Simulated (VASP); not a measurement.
# Al2Cu (Immm) in VASP: further runs

The runs below take Al2Cu through single point, with r2SCAN.

Everything below comes from runs of VASP 6.6.1. Logs are shortened: lines on timing, memory, paths and dates and some standing lists are left out, and cuts for length are marked.

**1. The cell of the first run**

The structure is orthorhombic, space group Immm (No. 71). The conventional cell has a = 3.974 Å, b = 4.075 Å, c = 5.763 Å, α = 90.00°, β = 90.00°, γ = 90.00°. Al (site symmetry mm2) has 4 Cu at 2.45 to 2.50 Å and 6 Al at 2.85 to 2.88 Å within 3.2 Å. Cu (site symmetry mmm) has 8 Al at 2.45 to 2.50 Å within 3.2 Å.

**2. Single point, r2SCAN (uniaxial strain along a: -2.0 %)**

The input, POSCAR:

```
Al2Cu
1.0
    2.8097320319      2.8097320319      0.0000000000
   -2.8814088694      2.8814088694      0.0000000000
    0.0000000000      0.0000000000      5.7628177389
Al Cu
4 2
Direct
    0.5000000000      0.0000000000      0.2500000000
    0.0000000000      0.5000000000      0.2500000000
    0.0000000000      0.5000000000      0.7500000000
    0.5000000000      0.0000000000      0.7500000000
    0.0000000000      0.0000000000      0.5000000000
    0.5000000000      0.5000000000      0.0000000000
```

The input, INCAR.step1:

```
SYSTEM = Al2Cu
  ALGO = Normal
  EDIFF = 1E-4
  ENCUT = 520
  GGA = PE
  ISMEAR = 0
  LASPH = .True.
  LCHARG = .False.
  LREAL = .False.
  LWAVE = .True.
  NBANDS = 26
  NELM = 100
  PREC = Accurate
  SIGMA = 0.1
```

The input, INCAR.step2:

```
SYSTEM = Al2Cu
  ALGO = Normal
  EDIFF = 1E-6
  ENCUT = 520
  ISIF = 2
  ISMEAR = 0
  ISTART = 1
  LASPH = .True.
  LCHARG = .False.
  LMIXTAU = .True.
  LREAL = .False.
  LWAVE = .False.
  METAGGA = R2SCAN
  NBANDS = 26
  NELM = 100
  PREC = Accurate
  SIGMA = 0.1
```

The input, KPOINTS:

```
k-points
0
Gamma
  10 10 6
  0 0 0
```

Potentials or basis: VASP PAW PBE potentials, release 64 (Al, Cu).

On the command line:

```bash
cat potpaw_PBE.64/Al/POTCAR potpaw_PBE.64/Cu/POTCAR > POTCAR
cp INCAR.step1 INCAR
mpirun -np 1 vasp_std > vasp.out
cp INCAR.step2 INCAR
mpirun -np 1 vasp_std > vasp.out
```

OUTCAR:

```text
SYSTEM = Al2Cu
   EDIFF = 1E-6
   ENCUT = 520
   ISIF = 2
   ISMEAR = 0
   ISTART = 1
   LASPH = .True.
   LREAL = .False.
   METAGGA = R2SCAN
   NELM = 100
   PREC = Accurate

 ion  position               nearest neighbor table
   1  0.500  0.000  0.250-   5 2.45   5 2.45   6 2.50   6 2.50   2 2.85   2 2.85   2 2.85   2 2.85
                             4 2.88   4 2.88
   2  0.000  0.500  0.250-   6 2.45   6 2.45   5 2.50   5 2.50   1 2.85   1 2.85   1 2.85   1 2.85
                             3 2.88   3 2.88
   3  0.000  0.500  0.750-   6 2.45   6 2.45   5 2.50   5 2.50   4 2.85   4 2.85   4 2.85   4 2.85
                             2 2.88   2 2.88
   4  0.500  0.000  0.750-   5 2.45   5 2.45   6 2.50   6 2.50   3 2.85   3 2.85   3 2.85   3 2.85
                             1 2.88   1 2.88
   5  0.000  0.000  0.500-   1 2.45   4 2.45   1 2.45   4 2.45   2 2.50   3 2.50   3 2.50   2 2.50

   6  0.500  0.500  0.000-   2 2.45   3 2.45   2 2.45   3 2.45   1 2.50   4 2.50   1 2.50   4 2.50

  LATTYP: Found a simple orthorhombic cell.
 ALAT       =     3.9735611461
 B/A-ratio  =     1.0255102041
 C/A-ratio  =     1.4502904390

  Lattice vectors:

 A1 = (   2.8097320319,   2.8097320319,   0.0000000000)
 A2 = (  -2.8814088694,   2.8814088694,   0.0000000000)
 A3 = (   0.0000000000,   0.0000000000,   5.7628177389)

Analysis of symmetry for initial positions (statically):
=====================================================================
 Subroutine PRICEL returns following result:

  LATTYP: Found a body centered orthorhombic cell.
 ALAT       =     3.9735611461
 B/A-ratio  =     1.0255102041
 C/A-ratio  =     1.4502904390

  Lattice vectors:

 A1 = (   0.0358384188,  -2.8455704506,  -2.8814088695)
 A2 = (  -0.0358384188,   2.8455704506,  -2.8814088694)
 A3 = (   2.8455704506,  -0.0358384188,   2.8814088695)

   2 primitive cells build up your supercell.

 Routine SETGRP: Setting up the symmetry group for a
 simple orthorhombic supercell.

 Subroutine GETGRP returns: Found  8 space group operations
 (whereof  8 operations were pure point group operations)
 out of a pool of  8 trial point group operations.

The static configuration has the point symmetry D_2h.

Analysis of symmetry for dynamics (positions and initial velocities):
=====================================================================
 Subroutine PRICEL returns following result:

  LATTYP: Found a body centered orthorhombic cell.
 ALAT       =     3.9735611461
 B/A-ratio  =     1.0255102041
 C/A-ratio  =     1.4502904390

  Lattice vectors:

 A1 = (   0.0358384188,  -2.8455704506,  -2.8814088695)
 A2 = (  -0.0358384188,   2.8455704506,  -2.8814088694)
 A3 = (   2.8455704506,  -0.0358384188,   2.8814088695)

   2 primitive cells build up your supercell.

 Routine SETGRP: Setting up the symmetry group for a
 simple orthorhombic supercell.

 Subroutine GETGRP returns: Found  8 space group operations
 (whereof  8 operations were pure point group operations)
 out of a pool of  8 trial point group operations.

The dynamic configuration has the point symmetry D_2h.

 Subroutine INISYM returns: Found  8 space group operations
 (whereof  8 operations are pure point group operations),
 and found     2 'primitive' translations

----------------------------------------------------------------------------------------

                                     Primitive cell

  volume of cell :      46.6557

  direct lattice vectors                    reciprocal lattice vectors
     0.035838419 -2.845570451 -2.881408869     0.173526224 -0.173526224 -0.173526224
    -0.035838419  2.845570451 -2.881408869     0.177952913  0.177952913 -0.173526224
     2.845570451 -0.035838419  2.881408869     0.351479137  0.004426689  0.000000000

  length of vectors
     4.049823781  4.049823781  4.049823781     0.300556236  0.305689105  0.351507012

  position of ions in fractional coordinates (direct lattice)
     0.750000000  0.250000000  0.500000000
     0.250000000  0.750000000  0.500000000
     0.500000000  0.500000000  0.000000000

  ion indices of the primitive-cell ions
   primitive index   ion index
                 1           1
                 2           4
                 3           5

----------------------------------------------------------------------------------------

 KPOINTS: k-points

Automatic generation of k-mesh.
 Grid dimensions read from file:
 generate k-points for:   10   10    6

 Generating k-lattice:

  Cartesian coordinates                     Fractional coordinates (reciprocal lattice)
     0.017795291  0.017795291  0.000000000     0.100000000  0.000000000  0.000000000
    -0.017352622  0.017352622  0.000000000     0.000000000  0.100000000  0.000000000
     0.000000000  0.000000000  0.028921037     0.000000000  0.000000000  0.166666667

  Length of vectors
     0.025166342  0.024540314  0.028921037

  Shift w.r.t. Gamma in fractional coordinates (k-lattice)
     0.000000000  0.000000000  0.000000000

 Subroutine IBZKPT returns following result:
 ===========================================

 Found    144 irreducible k-points:

 Following reciprocal coordinates:
            Coordinates               Weight
  0.000000  0.000000  0.000000      1.000000
  0.100000  0.000000  0.000000      2.000000
  0.200000  0.000000  0.000000      2.000000
  0.300000  0.000000  0.000000      2.000000
  0.400000  0.000000  0.000000      2.000000
  0.500000  0.000000  0.000000      1.000000
[... 16 lines left out ...]
  0.400000  0.300000  0.000000      4.000000
  0.500000  0.300000  0.000000      2.000000
 [... further k-points ...]
   k-points           NKPTS =    144   k-points in BZ     NKDIM =    144   number of bands    NBANDS=     26
   number of dos      NEDOS =    301   number of ions     NIONS =      6
   total plane-waves  NPLWV =  43200
   dimension x,y,z NGX =    30 NGY =   30 NGZ =   48
   dimension x,y,z NGXF=    60 NGYF=   60 NGZF=   96
   ions per type =               4   2
   NGX,Y,Z   is equivalent  to a cutoff of  12.55, 12.24, 13.85 a.u.
   NGXF,Y,Z  is equivalent  to a cutoff of  25.10, 24.48, 27.69 a.u.
 SYSTEM =  Al2Cu
   PREC   = accura    normal or accurate (medium, high low for compatibility)
   ISTART =      1    job   : 0-new  1-cont  2-samecut
   ICHARG =      0    charge: 1-file 2-atom 10-const
   ISPIN  =      1    spin polarized calculation?
   LNONCOLLINEAR =      F non collinear calculations
   LSORBIT =      F    spin-orbit coupling
   LASPH  =      T    aspherical Exc in radial PAW
   ENCUT  =  520.0 eV  38.22 Ry    6.18 a.u.   7.39  7.58 10.72*2*pi/ulx,y,z
   NELM   =    100;   NELMIN=  2; NELMDL=  0     # of ELM steps
   EDIFF  = 0.1E-05   stopping-criterion for ELM
   LREAL  =      F    real-space projection
   EDIFFG = 0.1E-04   stopping-criterion for IOM
   NSW    =      0    number of steps for IOM
   IBRION =     -1    ionic relax: 0-MD 1-quasi-New 2-CG
   NFREE  =      0    steps in history (QN), initial steepest desc. (CG)
   ISIF   =      2    stress and relaxation
   ISYM   =      2    0-nonsym 1-usesym 2-fastsym
   POTIM  = 0.5000    time-step for ionic-motion
   TEBEG  =    0.0;   TEEND  =   0.0 temperature during run
   PSTRESS=    0.0 pullay stress
   NELECT =      34.0000    total number of electrons
   NUPDOWN=      -1.0000    fix difference up-down
   EMIN   =  10.00;   EMAX   =-10.00  energy-range for DOS
   EFERMI =   0.00;   METHOD = LEGACY
   ISMEAR =     0;   SIGMA  =   0.10  broadening in eV -4-tet -1-fermi 0-gaus
   EFERMI_NEDOS =   21; number of points for ismear=-14 and -15
   IALGO  =     38    algorithm
   IMIX   =      4    mixing-type and parameters
     AMIX     =   0.40;   BMIX     =  1.00
     AMIX_MAG =   1.60;   BMIX_MAG =  1.00
  volume/ion in A,a.u.               =      15.55       104.95
  Fermi-wavevector in a.u.,A,eV,Ry     =   1.169292  2.209641 18.602475  1.367243
  Thomas-Fermi vector in A             =   2.305767
   LORBIT       =      0    0 simple, 1 ext, 2 COOP (PROOUT), +10 PAW based schemes
   METAGGA = R2SCAN    functional components
   LHFCALC =     F    Hartree Fock is set to
   AEXX    =    0.0000 exact exchange contribution
   IVDW    =     0    specifies the selected vdW correction
   LEPSILON=     F    determine dielectric tensor
   LRPA    =     F    only Hartree local field effects (RPA)
 non-spin polarized calculation
 Gauss-broadening in eV      SIGMA  =   0.10
  energy-cutoff  :      520.00
  volume of cell :       93.31
 maximum number of plane-waves:      2550
 NGX is ok and might be reduce to    30

 number of electron      33.9999996 magnetization

 Free energy of the ion-electron system (eV)
  ---------------------------------------------------
  ext. energy  EPLUGINS =         0.00000000
  ---------------------------------------------------
  free energy    TOTEN  =       -49.81600051 eV

  energy without entropy =      -49.80869275  energy(sigma->0) =      -49.81234663

 E-fermi :   7.1948     XC(G=0): -11.2729

 val. band max:        7.1848178555   @ k =   0.2000   0.2000   0.0000
 cond. band min:       7.2014423029   @ k =   0.1000   0.5000   0.3333
 fundamental gap:      0.0166244474
 Fermi energy:         7.1948177808

 k-point     1 :       0.0000    0.0000    0.0000
  band No.  band energies     occupation
      1      -3.7108      2.00000
      2       0.5802      2.00000
      3       0.9078      2.00000
      4       1.8222      2.00000
      5       2.3498      2.00000
      6       2.3521      2.00000
[... 18 lines left out ...]
     25      14.5175      0.00000
     26      14.9231      0.00000

 k-point     2 :       0.1000    0.0000    0.0000
  band No.  band energies     occupation
      1      -3.6115      2.00000
      2       0.6425      2.00000
      3       0.9946      2.00000
      4       1.7830      2.00000
      5       2.3213      2.00000
      6       2.3672      2.00000
[... 18 lines left out ...]
     25      13.5221      0.00000
[... 608 lines left out ...]
     25      16.4017      0.00000
     26      16.4712      0.00000

 k-point    24 :       0.5000    0.3000    0.0000
  band No.  band energies     occupation
      1      -0.5004      2.00000
      2      -0.5004      2.00000
      3       1.7389      2.00000
      4       1.7389      2.00000
      5       2.1877      2.00000
      6       2.1877      2.00000
[... 18 lines left out ...]
     25      17.2613      0.00000
     26      17.2613      0.00000

 [... further k-points ...]

------------------------ aborting loop because EDIFF is reached ----------------------------------------

  FORCE on cell =-STRESS in cart. coord.  units (eV):
  Direction    XX          YY          ZZ          XY          YZ          ZX
  --------------------------------------------------------------------------------------
  -------------------------------------------------------------------------------------
  Total        1.1032273      1.1032273     -0.3495733      1.5022353      0.0000000      0.0000000
  in kB       18.9426579     18.9426579     -6.0022519     25.7937141      0.0000000      0.0000000
  external PRESSURE =      10.6276880 kB  Pullay stress =       0.0000000 kB

 VOLUME and BASIS-vectors are now :
 -----------------------------------------------------------------------------
  energy-cutoff  :      520.00
  volume of cell :       93.31
      direct lattice vectors                 reciprocal lattice vectors
     2.809732032  2.809732032  0.000000000     0.177952913  0.177952913  0.000000000
    -2.881408869  2.881408869  0.000000000    -0.173526224  0.173526224  0.000000000
     0.000000000  0.000000000  5.762817739     0.000000000  0.000000000  0.173526224

 POSITION                                       TOTAL-FORCE (eV/Angst)
 -----------------------------------------------------------------------------------
      1.40487      1.40487      1.44070        -0.000000      0.000000     -0.134505
     -1.44070      1.44070      1.44070        -0.000000      0.000000      0.134505
     -1.44070      1.44070      4.32211        -0.000000      0.000000     -0.134505
      1.40487      1.40487      4.32211        -0.000000      0.000000      0.134505
      0.00000      0.00000      2.88141        -0.000000      0.000000      0.000000
     -0.03584      2.84557      0.00000         0.000000     -0.000000      0.000000
 -----------------------------------------------------------------------------------
    total drift:                               -0.000000      0.000000     -0.000000

  FREE ENERGIE OF THE ION-ELECTRON SYSTEM (eV)
  ---------------------------------------------------
  free  energy   TOTEN  =       -49.8160005067 eV

  energy  without entropy=      -49.8086927525  energy(sigma->0) =      -49.81234663
```

Run time: 19 min. Hardware: 1 thread of Intel Xeon Platinum 8259CL at 2.50GHz (Skylake/Cascade Lake), shared host; peak memory 0.42 GiB.

Results:

```yaml
Free_energy: -49.8160 eV
Pressure: 1.1 GPa
Largest_force: 0.135 eV/Å
Band_gap_on_the_k_mesh: zero (bands 17 and 18 overlap by 4.47 eV)
```

Forces on the atoms (eV/Å):
```
Al   0.000  0.000 -0.135
Al   0.000  0.000  0.135
Al   0.000  0.000 -0.135
Al   0.000  0.000  0.135
Cu   0.000  0.000  0.000
Cu   0.000  0.000  0.000
```

Stress tensor (GPa, compression positive):
```
 1.89  2.58  0.00
 2.58  1.89  0.00
 0.00  0.00 -0.60
```

Levels at points of the mesh, in eV from the Fermi level:
| k point | band 13 | band 14 | band 15 | band 16 | band 17 | band 18 | band 19 | band 20 | band 21 | band 22 |
| --- | --- | --- | --- | --- | --- | --- | --- | --- | --- | --- |
| (0.00, 0.00, 0.00) | -4.01 | -2.32 | -1.94 | 0.64 | 1.83 | 2.88 | 2.89 | 2.90 | 3.18 | 3.20 |
| (0.50, 0.00, 0.00) | -3.11 | -3.11 | -2.84 | -2.84 | 0.26 | 0.26 | 2.63 | 2.63 | 4.55 | 4.55 |
| (0.00, 0.50, 0.00) | -3.10 | -3.10 | -2.89 | -2.89 | 0.50 | 0.50 | 3.01 | 3.01 | 4.84 | 4.84 |
| (0.50, 0.50, 0.00) | -3.96 | -3.96 | -2.27 | -2.27 | -2.17 | -2.17 | 0.52 | 0.52 | 1.71 | 1.71 |
| (0.00, 0.00, 0.50) | -0.76 | -0.76 | -0.66 | -0.66 | -0.42 | -0.42 | 1.38 | 1.38 | 2.83 | 2.83 |
| (0.50, 0.00, 0.50) | -4.18 | -4.18 | 0.47 | 0.47 | 0.52 | 0.52 | 3.02 | 3.02 | 3.04 | 3.04 |
| (0.00, 0.50, 0.50) | -4.17 | -4.17 | 0.55 | 0.55 | 0.77 | 0.77 | 3.06 | 3.06 | 3.28 | 3.28 |
| (0.50, 0.50, 0.50) | -3.80 | -3.80 | -3.79 | -3.79 | -2.64 | -2.64 | 4.37 | 4.37 | 4.43 | 4.43 |

Caveat: the cell differs from its parent crystal (uniaxial strain along a: -2.0 %); the PAW data sets were made with another functional, which shifts forces and pressure a little.

**3. Single point, r2SCAN (uniaxial strain along a: +2.0 %)**

Edit POSCAR of step 2 so:

```diff
@@ -2,5 +2,5 @@
 1.0
-    2.8097320319      2.8097320319      0.0000000000
-   -2.8814088694      2.8814088694      0.0000000000
-    0.0000000000      0.0000000000      5.7628177389
+    2.9244149720      2.9244149720      0.0000000000
+   -2.8527381344      2.8527381344      0.0000000000
+    0.0000000000      0.0000000000      5.7054762688
 Al Cu
```

The input, INCAR.step1:

```
SYSTEM = Al2Cu
  PREC = Accurate
  ENCUT = 520
  ISMEAR = 0
  SIGMA = 0.1
  LREAL = .FALSE.
  LASPH = .TRUE.
  NELM = 60
  NBANDS = 26
  GGA = PE
  ALGO = Normal
  EDIFF = 1E-4
  LWAVE = .TRUE.
  LCHARG = .FALSE.
```

The input, INCAR.step2:

```
SYSTEM = Al2Cu
  PREC = Accurate
  ENCUT = 520
  EDIFF = 1E-6
  ISMEAR = 0
  SIGMA = 0.1
  LREAL = .FALSE.
  LASPH = .TRUE.
  NELM = 60
  ALGO = Normal
  ISIF = 2
  LWAVE = .FALSE.
  LCHARG = .TRUE.
  METAGGA = R2SCAN
  LMIXTAU = .TRUE.
  LELF = .TRUE.
  LVHAR = .TRUE.
  NBANDS = 26
  ISTART = 1
```

The input, KPOINTS:

```
regular mesh
0
G
  10 10 6
  0 0 0
```

Potentials or basis: VASP PAW PBE potentials, release 64 (Al, Cu).

On the command line:

```bash
cat potpaw_PBE.64/Al/POTCAR potpaw_PBE.64/Cu/POTCAR > POTCAR
cp INCAR.step1 INCAR
mpirun -np 1 vasp_std > vasp.out
cp INCAR.step2 INCAR
mpirun -np 1 vasp_std > vasp.out
```

Run time: 16 min. Hardware: 1 thread of Intel Xeon Platinum 8259CL at 2.50GHz (Skylake/Cascade Lake), shared host; peak memory 0.41 GiB.

It converged, with:

```yaml
Free_energy: -49.8260 eV
Pressure: -1.1 GPa
Largest_force: 0.108 eV/Å
Band_gap_on_the_k_mesh: zero (bands 17 and 18 overlap by 4.30 eV)
```

Forces on the atoms (eV/Å):
```
Al   0.000  0.000  0.108
Al   0.000  0.000 -0.108
Al   0.000  0.000  0.108
Al   0.000  0.000 -0.108
Cu   0.000  0.000  0.000
Cu   0.000  0.000  0.000
```

Stress tensor (GPa, compression positive):
```
-1.29 -2.57  0.00
-2.57 -1.29  0.00
 0.00  0.00 -0.71
```

Levels at points of the mesh, in eV from the Fermi level:
```tsv
k point	band 13	band 14	band 15	band 16	band 17	band 18	band 19	band 20	band 21	band 22
(0.00, 0.00, 0.00)	-3.88	-2.38	-2.02	0.37	1.74	2.84	2.94	2.96	3.04	3.11
(0.50, 0.00, 0.00)	-3.01	-3.01	-2.75	-2.75	0.36	0.36	2.76	2.76	4.84	4.84
(0.00, 0.50, 0.00)	-3.03	-3.03	-2.69	-2.69	0.15	0.15	2.40	2.40	4.56	4.56
(0.50, 0.50, 0.00)	-3.92	-3.92	-2.16	-2.16	-2.07	-2.07	0.56	0.56	1.78	1.78
(0.00, 0.00, 0.50)	-0.80	-0.80	-0.48	-0.48	-0.41	-0.41	1.11	1.11	2.84	2.84
(0.50, 0.00, 0.50)	-4.08	-4.08	0.65	0.65	0.69	0.69	3.15	3.15	3.17	3.17
(0.00, 0.50, 0.50)	-4.10	-4.10	0.42	0.42	0.59	0.59	2.93	2.93	3.02	3.02
(0.50, 0.50, 0.50)	-3.75	-3.75	-3.74	-3.74	-2.55	-2.55	4.48	4.48	4.55	4.55
```

Caveat: the cell differs from its parent crystal (uniaxial strain along a: +2.0 %); the PAW data sets were made with another functional, which shifts forces and pressure a little.

The gap in the log of VASP goes by the Fermi energy; the results here count the filled bands.